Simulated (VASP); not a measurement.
**SiC: single point with LDA**

SiC:

```
CELL_PARAMETERS angstrom
-3.05619 0.00000 0.00000
0.00000 0.00000 -5.01617
0.00000 -5.29347 0.00000
ATOMIC_POSITIONS crystal
Si 0.49892 0.99540 0.16667
Si 0.01234 0.99540 0.66667
Si 0.98766 0.49540 0.33333
Si 0.50108 0.49540 0.83333
C 0.48879 0.61960 0.16667
C 0.00091 0.61960 0.66667
C 0.99909 0.11960 0.33333
C 0.51121 0.11960 0.83333
```

- Program: VASP 6.6.1
- Task: single point
- Functional: LDA
- Potentials or basis: VASP PAW LDA potentials, release 64 (Si, C)
- Cutoff: 600 eV
- k mesh: 10 × 6 × 6
- Occupations: tetrahedron
- Spin: no spin polarisation

The pressure is 0.2 GPa. The largest force is 0.260 eV/Å. The band gap on the k mesh is 2.12 eV.

Forces on the atoms (eV/Å):
```
Si  -0.023  0.003  0.001
Si   0.260  0.005  0.001
Si  -0.260 -0.005  0.001
Si   0.023 -0.003  0.001
C   -0.101  0.004 -0.001
C    0.008  0.003 -0.001
C   -0.008 -0.003 -0.001
C    0.101 -0.004 -0.001
```

Stress tensor (GPa, compression positive):
```
 0.22 -0.11  0.00
-0.11  0.28  0.00
 0.00  0.00  0.23
```

Levels at points of the mesh, in eV from the valence-band top:
| k point | band 12 | band 13 | band 14 | band 15 | band 16 | band 17 | band 18 | band 19 | band 20 | band 21 |
| --- | --- | --- | --- | --- | --- | --- | --- | --- | --- | --- |
| (0.00, 0.00, 0.00) | -1.36 | -1.23 | -0.15 | -0.07 | 0.00 | 2.68 | 4.12 | 4.89 | 6.37 | 6.57 |
| (0.50, 0.00, 0.00) | -4.75 | -3.02 | -3.01 | -2.75 | -2.74 | 2.98 | 2.98 | 6.74 | 6.75 | 7.72 |
| (0.00, 0.50, 0.00) | -2.37 | -0.76 | -0.76 | -0.74 | -0.74 | 3.22 | 3.22 | 5.20 | 5.20 | 5.96 |
| (0.50, 0.50, 0.00) | -4.72 | -2.14 | -2.14 | -2.06 | -2.06 | 4.71 | 4.71 | 4.85 | 4.85 | 6.74 |
| (0.00, 0.00, 0.50) | -2.59 | -1.07 | -1.06 | -0.64 | -0.64 | 3.97 | 3.99 | 5.75 | 5.75 | 7.37 |
| (0.50, 0.00, 0.50) | -3.41 | -3.39 | -3.37 | -1.24 | -1.23 | 2.66 | 2.69 | 4.04 | 4.20 | 6.90 |
| (0.00, 0.50, 0.50) | -3.03 | -1.77 | -1.77 | -1.77 | -1.77 | 4.43 | 4.43 | 4.43 | 4.43 | 7.33 |
| (0.50, 0.50, 0.50) | -2.51 | -2.39 | -2.39 | -2.36 | -2.36 | 3.21 | 3.21 | 3.23 | 3.23 | 5.18 |

Run time: 5.3 min on 1 thread of Oxide Virtual Turin-like Processor, on a shared host, peak memory 0.4 GiB.

A k mesh can miss the band edges.
